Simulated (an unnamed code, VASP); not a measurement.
# InSb: VASP beside the unnamed code

```
CELL_PARAMETERS angstrom
4.64532 0.00000 0.00000
-2.32266 4.02297 0.00000
0.00000 0.00000 19.04912
ATOMIC_POSITIONS crystal
In 0.33333 0.66667 0.27689
In 0.33333 0.66667 0.56428
Sb 0.66667 0.33333 0.23623
Sb 0.66667 0.33333 0.52362
```

Alike in both runs: task single point; functional PBE; dispersion D3(BJ); k mesh 6 × 6 × 1; occupations gaussian, width 0.05 eV; no spin polarisation.

|  | VASP | unnamed code |
| --- | --- | --- |
| version | VASP 6.6.1 | unnamed code |
| potentials or method | VASP PAW PBE potentials, release 64 (In_d, Sb), cutoff 400 eV | scalar-relativistic, plane waves, PAW |
| valence electrons in the cell | 36 | 56 |

|  | VASP | unnamed code | unnamed code less VASP |
| --- | --- | --- | --- |
| gap on the k mesh at the Fermi level (eV) | 0.14 | 0.15 | +0.007 |
| least direct gap on the mesh (eV) | 0.14 | 0.15 | +0.007 |
| rms of the force components (eV/Å) | 0.033 | 0.031 | -0.0010 |

VASP's potentials hold 36 valence electrons a cell and the unnamed code's 56, so a difference there can come from the potentials and not from the codes.

Spin-orbit coupling is off throughout.

Time and hardware:

|  | VASP | unnamed code |
| --- | --- | --- |
| wall time | not given | 4.7 s |
| run on | 1 core | 1 thread |
| processor | Intel Xeon Platinum 8559C (Emerald Rapids) | Intel Xeon Platinum 8559C (Emerald Rapids) |
| launch command | `mpirun -np 1 vasp_std > vasp.out` | `dft run input.yaml --threads 1 --pin off --max-ram 3072MiB --backend cpu --events-out ev --progress --plain --runs-dir out` |

Each run was timed once on a host shared with other jobs, which can slow it. A time includes anything else that the run computed. The unnamed code was a development build. These times show the scale of the cost.
